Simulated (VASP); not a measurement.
# WS2 in VASP: single point with PBEsol+D4

Aim: the single point of WS2 with PBEsol+D4.

All numbers are computed with VASP 6.6.1; they aren't measurements. Logs are shortened: lines on timing, memory, paths and dates and some standing lists are left out, and cuts for length are marked.

## 1. The cell of the first run

The cell holds a slab with vacuum, 3 atoms: a = 3.163 Å, b = 3.163 Å, c = 21.340 Å, α = 90.00°, β = 90.00°, γ = 120.00°.

## 2. Single point, PBEsol+D4

Contents of INCAR:

```
PREC = Accurate ; ENCUT = 400
EDIFF = 1E-6 ; ISMEAR = 0
SIGMA = 0.04 ; LREAL = F
LASPH = T ; NELM = 120
ALGO = Normal ; ISIF = 2
LWAVE = F ; LCHARG = F
LDIPOL = T ; IDIPOL = 3
DIPOL = 0.5 0.5 0.427 ; GGA = PS
IVDW = 13 ; NBANDS = 20
GGA_COMPAT = F ; NELMDL = -8
```

Contents of KPOINTS:

```
regular mesh
0
Gamma
  12 12 1
```

Contents of POSCAR:

```
WS2
1.0
    3.1631427150      0.0000000000      0.0000000000
   -1.5815713575      2.7393619470      0.0000000000
    0.0000000000      0.0000000000     21.3400000000
S W
2 1
Direct
    0.6666666667      0.3333333333      0.3535477371
    0.6666666667      0.3333333333      0.4996537652
    0.3333333333      0.6666666667      0.4265652585
```

Potentials or basis: VASP PAW PBE potentials, release 64 (S, W_sv).

Launch:

```sh
> cat potpaw_PBE.64/S/POTCAR potpaw_PBE.64/W_sv/POTCAR > POTCAR
> mpirun -np 1 vasp_std > vasp.out
```

OUTCAR:

```text
PREC = Accurate
   ENCUT = 400
   EDIFF = 1E-6
   ISMEAR = 0
   LREAL = F
   LASPH = T
   NELM = 120
   ISIF = 2
   GGA = PS
   IVDW = 13
   NELMDL = -8

 ion  position               nearest neighbor table
   1  0.667  0.333  0.354-   3 2.40   3 2.40   3 2.40
   2  0.667  0.333  0.500-   3 2.40   3 2.40   3 2.40
   3  0.333  0.667  0.427-   1 2.40   1 2.40   1 2.40   2 2.40   2 2.40   2 2.40

  LATTYP: Found a hexagonal cell.
 ALAT       =     3.1631427150
 C/A-ratio  =     6.7464550046

  Lattice vectors:

 A1 = (   3.1631427150,   0.0000000000,   0.0000000000)
 A2 = (  -1.5815713575,   2.7393619470,   0.0000000000)
 A3 = (   0.0000000000,   0.0000000000,  21.3400000000)

Analysis of symmetry for initial positions (statically):
=====================================================================
 Subroutine PRICEL returns:
 Original cell was already a primitive cell.

 Routine SETGRP: Setting up the symmetry group for a
 hexagonal supercell.

 Subroutine GETGRP returns: Found  6 space group operations
 (whereof  6 operations were pure point group operations)
 out of a pool of 24 trial point group operations.

The static configuration has the point symmetry C_3v.

Analysis of symmetry for dynamics (positions and initial velocities):
=====================================================================
 Subroutine PRICEL returns:
 Original cell was already a primitive cell.

 Routine SETGRP: Setting up the symmetry group for a
 hexagonal supercell.

 Subroutine GETGRP returns: Found  6 space group operations
 (whereof  6 operations were pure point group operations)
 out of a pool of 24 trial point group operations.

The dynamic configuration has the point symmetry C_3v.

 Subroutine INISYM returns: Found  6 space group operations
 (whereof  6 operations are pure point group operations),
 and found     1 'primitive' translations

----------------------------------------------------------------------------------------

                                     Primitive cell

  volume of cell :     184.9109

  direct lattice vectors                    reciprocal lattice vectors
     3.163142715  0.000000000  0.000000000     0.316141284  0.182524256  0.000000000
    -1.581571358  2.739361947  0.000000000     0.000000000  0.365048511  0.000000000
     0.000000000  0.000000000 21.340000000     0.000000000  0.000000000  0.046860356

  length of vectors
     3.163142715  3.163142715 21.340000000     0.365048511  0.365048511  0.046860356

  position of ions in fractional coordinates (direct lattice)
     0.666666667  0.333333333  0.353547737
     0.666666667  0.333333333  0.499653765
     0.333333333  0.666666667  0.426565258

  ion indices of the primitive-cell ions
   primitive index   ion index
                 1           1
                 2           2
                 3           3

----------------------------------------------------------------------------------------

 KPOINTS: regular mesh

Automatic generation of k-mesh.
 Grid dimensions read from file:
 generate k-points for:   12   12    1

 Generating k-lattice:

  Cartesian coordinates                     Fractional coordinates (reciprocal lattice)
     0.026345107  0.015210355  0.000000000     0.083333333  0.000000000  0.000000000
     0.000000000  0.030420709  0.000000000     0.000000000  0.083333333  0.000000000
     0.000000000  0.000000000  0.046860356     0.000000000  0.000000000  1.000000000

  Length of vectors
     0.030420709  0.030420709  0.046860356

  Shift w.r.t. Gamma in fractional coordinates (k-lattice)
     0.000000000  0.000000000  0.000000000

 Subroutine IBZKPT returns following result:
 ===========================================

 Found     19 irreducible k-points:

 Following reciprocal coordinates:
            Coordinates               Weight
  0.000000  0.000000  0.000000      1.000000
  0.083333  0.000000  0.000000      6.000000
  0.166667 -0.000000  0.000000      6.000000
  0.250000  0.000000  0.000000      6.000000
  0.333333  0.000000  0.000000      6.000000
  0.416667 -0.000000  0.000000      6.000000
[... 11 lines left out ...]
  0.333333  0.250000  0.000000     12.000000
  0.333333  0.333333  0.000000      2.000000
   k-points           NKPTS =     19   k-points in BZ     NKDIM =     19   number of bands    NBANDS=     20
   number of dos      NEDOS =    301   number of ions     NIONS =      3
   total plane-waves  NPLWV =  80640
   dimension x,y,z NGX =    24 NGY =   24 NGZ =  140
   dimension x,y,z NGXF=    48 NGYF=   48 NGZF=  280
   ions per type =               2   1
   NGX,Y,Z   is equivalent  to a cutoff of  12.61, 12.61, 10.91 a.u.
   NGXF,Y,Z  is equivalent  to a cutoff of  25.23, 25.23, 21.81 a.u.
 SYSTEM =  unknown system
   PREC   = accura    normal or accurate (medium, high low for compatibility)
   ISTART =      0    job   : 0-new  1-cont  2-samecut
   ICHARG =      2    charge: 1-file 2-atom 10-const
   ISPIN  =      1    spin polarized calculation?
   LNONCOLLINEAR =      F non collinear calculations
   LSORBIT =      F    spin-orbit coupling
   LASPH  =      T    aspherical Exc in radial PAW
   ENCUT  =  400.0 eV  29.40 Ry    5.42 a.u.   5.16  5.16 34.80*2*pi/ulx,y,z
   NELM   =    120;   NELMIN=  2; NELMDL= -8     # of ELM steps
   EDIFF  = 0.1E-05   stopping-criterion for ELM
   LREAL  =      F    real-space projection
   EDIFFG = 0.1E-04   stopping-criterion for IOM
   NSW    =      0    number of steps for IOM
   IBRION =     -1    ionic relax: 0-MD 1-quasi-New 2-CG
   NFREE  =      0    steps in history (QN), initial steepest desc. (CG)
   ISIF   =      2    stress and relaxation
   ISYM   =      2    0-nonsym 1-usesym 2-fastsym
   POTIM  = 0.5000    time-step for ionic-motion
   TEBEG  =    0.0;   TEEND  =   0.0 temperature during run
   PSTRESS=    0.0 pullay stress
   NELECT =      26.0000    total number of electrons
   NUPDOWN=      -1.0000    fix difference up-down
   EMIN   =  10.00;   EMAX   =-10.00  energy-range for DOS
   EFERMI =   0.00;   METHOD = LEGACY
   ISMEAR =     0;   SIGMA  =   0.04  broadening in eV -4-tet -1-fermi 0-gaus
   EFERMI_NEDOS =   21; number of points for ismear=-14 and -15
   IALGO  =     38    algorithm
   IMIX   =      4    mixing-type and parameters
     AMIX     =   0.40;   BMIX     =  1.00
     AMIX_MAG =   1.60;   BMIX_MAG =  1.00
  volume/ion in A,a.u.               =      61.64       415.95
  Fermi-wavevector in a.u.,A,eV,Ry     =   0.851292  1.608708  9.860109  0.724698
  Thomas-Fermi vector in A             =   1.967402
   LORBIT       =      0    0 simple, 1 ext, 2 COOP (PROOUT), +10 PAW based schemes
   GGA     = PS    functional components
   LHFCALC =     F    Hartree Fock is set to
   AEXX    =    0.0000 exact exchange contribution
   IVDW    =    13    specifies the selected vdW correction
   LEPSILON=     F    determine dielectric tensor
   LRPA    =     F    only Hartree local field effects (RPA)
 non-spin polarized calculation
 Gauss-broadening in eV      SIGMA  =   0.04
  energy-cutoff  :      400.00
  volume of cell :      184.91
 maximum number of plane-waves:      3381
 NGX is ok and might be reduce to    24
   NGX = 11   NGY = 11   NGZ = 69

 dipolmoment           0.000000      0.000000      0.000052 electrons x Angstroem

 number of electron      26.0000001 magnetization

 dipolmoment           0.000000      0.000000     -0.000047 electrons x Angstroem

 Free energy of the ion-electron system (eV)
  ---------------------------------------------------
  ext. energy  EPLUGINS =         0.00000000
  ---------------------------------------------------
  free energy    TOTEN  =       -25.24514254 eV

  energy without entropy =      -25.24514254  energy(sigma->0) =      -25.24514254

 E-fermi :  -1.9673     XC(G=0):  -3.6676

 val. band max:       -2.1448122540   @ k =   0.3333   0.3333   0.0000
 cond. band min:      -0.2879954426   @ k =   0.3333   0.3333   0.0000
 fundamental gap:      1.8568168114
 Fermi energy:        -1.9672915517

 k-point     1 :       0.0000    0.0000    0.0000
  band No.  band energies     occupation
      1     -76.0635      2.00000
      2     -40.3279      2.00000
      3     -40.1543      2.00000
      4     -40.1543      2.00000
      5     -16.9853      2.00000
      6     -15.2776      2.00000
[... 12 lines left out ...]
     19       3.3335      0.00000
     20       3.4618      0.00000

 k-point     2 :       0.0833    0.0000    0.0000
  band No.  band energies     occupation
      1     -76.0623      2.00000
      2     -40.3235      2.00000
      3     -40.1791      2.00000
      4     -40.1600      2.00000
      5     -16.8665      2.00000
      6     -15.2349      2.00000
[... 12 lines left out ...]
     19       3.4727      0.00000
     20       3.7842      0.00000

 k-point     3 :       0.1667   -0.0000    0.0000
  band No.  band energies     occupation
      1     -76.0589      2.00000
      2     -40.3113      2.00000
      3     -40.2461      2.00000
      4     -40.1757      2.00000
      5     -16.5280      2.00000
      6     -15.1136      2.00000
[... 12 lines left out ...]
     19       3.8763      0.00000
     20       4.3779      0.00000

 k-point     4 :       0.2500    0.0000    0.0000
  band No.  band energies     occupation
      1     -76.0543      2.00000
      2     -40.3365      2.00000
      3     -40.2945      2.00000
      4     -40.1969      2.00000
      5     -16.0246      2.00000
      6     -14.9352      2.00000
[... 314 lines left out ...]
 k-point    18 :       0.3333    0.2500    0.0000
  band No.  band energies     occupation
      1     -76.0433      2.00000
      2     -40.4515      2.00000
      3     -40.3435      2.00000
      4     -40.2548      2.00000
      5     -14.5359      2.00000
      6     -14.3879      2.00000
[... 12 lines left out ...]
     19       5.6650      0.00000
     20       7.0369      0.00000

 k-point    19 :       0.3333    0.3333    0.0000
  band No.  band energies     occupation
      1     -76.0427      2.00000
      2     -40.4232      2.00000
      3     -40.3868      2.00000
      4     -40.2525      2.00000
      5     -14.4382      2.00000
      6     -14.3440      2.00000
[... 12 lines left out ...]
     19       4.9996      0.00000
     20       7.2297      0.00000

------------------------ aborting loop because EDIFF is reached ----------------------------------------

 vacuum level on the upper side and lower side of the slab       (xc-potential included)        -0.198        -0.196

  DFT-D4 for vdW energy calculation

  Edisp (eV):   -0.51577

  FORCE on cell =-STRESS in cart. coord.  units (eV):
  Direction    XX          YY          ZZ          XY          YZ          ZX
  --------------------------------------------------------------------------------------
  -------------------------------------------------------------------------------------
  Total      -0.99210    -0.99210     0.00889     0.00000    -0.00000    -0.00000
  in kB      -8.59610    -8.59610     0.07706     0.00000    -0.00000    -0.00000
  external pressure =       -5.71 kB  Pullay stress =        0.00 kB

 VOLUME and BASIS-vectors are now :
 -----------------------------------------------------------------------------
  energy-cutoff  :      400.00
  volume of cell :      184.91
      direct lattice vectors                 reciprocal lattice vectors
     3.163142715  0.000000000  0.000000000     0.316141284  0.182524256  0.000000000
    -1.581571358  2.739361947  0.000000000     0.000000000  0.365048511  0.000000000
     0.000000000  0.000000000 21.340000000     0.000000000  0.000000000  0.046860356

 POSITION                                       TOTAL-FORCE (eV/Angst)
 -----------------------------------------------------------------------------------
      1.58157      0.91312      7.54471         0.000000     -0.000000     -0.022305
      1.58157      0.91312     10.66261        -0.000000      0.000000     -0.002948
     -0.00000      1.82624      9.10290         0.000000     -0.000000      0.025253
 -----------------------------------------------------------------------------------
    total drift:                               -0.000000      0.000000      0.000241

  FREE ENERGIE OF THE ION-ELECTRON SYSTEM (eV)
  ---------------------------------------------------
  free  energy   TOTEN  =       -25.7609132970 eV

  energy  without entropy=      -25.7609132970  energy(sigma->0) =      -25.76091330

 vacuum level on the upper side and lower side of the slab         3.397         3.398
```

Wall time 77 s (1 thread of Intel Xeon 8481C, shared host); peak memory 0.27 GiB.

What came out:

| Quantity | Value |
| --- | --- |
| Free energy | -25.7609 eV |
| Largest force | 0.025 eV/Å |
| Band gap on the k mesh | 1.86 eV |
| Dispersion energy per atom | -0.172 eV |

Forces in eV/Å, atoms in the order of the input:
```
S    0.000  0.000 -0.022
S    0.000  0.000 -0.003
W    0.000  0.000  0.025
```

Caveat: the PAW data sets were made with another functional, which shifts forces and pressure a little; spin-orbit coupling is left out, which moves the levels of the heavy elements.
